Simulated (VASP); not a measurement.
Input of a VASP 6.6.1 run:

File POSCAR:

```
GaN
1.0
    0.0000000000      2.2489367689      2.2489367689
    2.2489367689      0.0000000000      2.2489367689
    2.2489367689      2.2489367689      0.0000000000
Ga N
1 1
Direct
    0.0026798660     -0.0026798660      0.0026798660
    0.7366603631      0.7633396369      0.7366603631
```

INCAR.step1

```
SYSTEM = GaN
ALGO     = Normal         ! electronic algorithm
EDIFF    = 1E-4           ! SCF threshold, eV
ENCUT    = 520            ! plane-wave cutoff, eV
GGA      = PE             ! functional
ISMEAR   = 0              ! smearing method
LASPH    = .TRUE.         ! aspherical terms in the spheres
LCHARG   = .FALSE.        ! write CHGCAR
LREAL    = .FALSE.        ! projectors in reciprocal space
LWAVE    = .TRUE.         ! write WAVECAR
NBANDS   = 16             ! bands
NELM     = 80             ! most SCF steps
PREC     = Accurate       ! precision mode
SIGMA    = 0.05           ! smearing width, eV
```

INCAR.step2

```
SYSTEM = GaN
ALGO     = Normal         ! electronic algorithm
EDIFF    = 1E-6           ! SCF threshold, eV
ENCUT    = 520            ! plane-wave cutoff, eV
ISIF     = 2              ! what is computed and relaxed
ISMEAR   = 0              ! smearing method
ISTART   = 1            
LASPH    = .TRUE.         ! aspherical terms in the spheres
LCHARG   = .FALSE.        ! write CHGCAR
LMIXTAU  = .TRUE.       
LREAL    = .FALSE.        ! projectors in reciprocal space
LWAVE    = .FALSE.        ! write WAVECAR
METAGGA  = R2SCAN         ! meta-GGA
NBANDS   = 16             ! bands
NELM     = 80             ! most SCF steps
PREC     = Accurate       ! precision mode
SIGMA    = 0.05           ! smearing width, eV
```

The input KPOINTS:

```
k-points
0
G
  10 10 10
  0 0 0
```

Potentials or basis: VASP PAW PBE potentials, release 64 (Ga_d, N).

Run with:

```bash
$ cat potpaw_PBE.64/Ga_d/POTCAR potpaw_PBE.64/N/POTCAR > POTCAR
$ cp INCAR.step1 INCAR
$ mpirun -np 1 vasp_std > vasp.out
$ cp INCAR.step2 INCAR
$ mpirun -np 1 vasp_std > vasp.out
```

(1) Predict the largest force.

(2) Predict the band gap on the k mesh.

## Answers

(1) 0.935 eV/Å.

(2) 2.04 eV.

Caveat: the cell differs from its parent crystal (atoms displaced along a vibrational mode); the PAW data sets were made with another functional, which shifts forces and pressure a little.

Timing: the r2SCAN single point behind this (2 atoms in its input) took 2 min of wall time on one MPI rank of Intel Xeon Platinum 8259CL (Skylake/Cascade Lake). The host was shared, so the time is rough.
